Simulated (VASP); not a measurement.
As, a slab with vacuum:

```xyz
2
Lattice="3.6464 0.0000 0.0000 -1.8232 3.1579 0.0000 0.0000 0.0000 26.4156" Properties=species:S:1:pos:R:3 pbc="T T T"
As    0.0000    2.1052    8.4783
As    1.8232    1.0526    9.8295
```

This cell differs from its parent crystal: strain +2.0%.

Program: VASP 6.6.1. Alike in all runs: task single point; potentials or basis VASP PAW PBE potentials, release 64 (As); no spin polarisation; cell as given.

Order these runs on this cell by their band gap on the k mesh, lowest first.
A. level HSE06; k mesh 6 × 6 × 1; cutoff (eV) 520; smearing gaussian 0.01 eV; grid for exact exchange (PRECFOCK) Normal; share of exact exchange 0.25; screening parameter 0.2079 1/Å
B. level r2SCAN; k mesh 12 × 12 × 1; cutoff (eV) 440; smearing gaussian 0.01 eV
C. level PBE; k mesh 12 × 12 × 1; cutoff (eV) 520; smearing fermi-dirac 0.02 eV

C (1.82 eV), B (2.10 eV), A (2.49 eV).

A k mesh can miss the band edges.

Cost: 3 timed runs behind this (inputs of 2 atoms) took 56 s to 14 min of wall time each, on one MPI rank of Intel Xeon 6975P-C (Granite Rapids) or Intel Xeon 8481C. The hosts were shared with other jobs, which can slow a run.
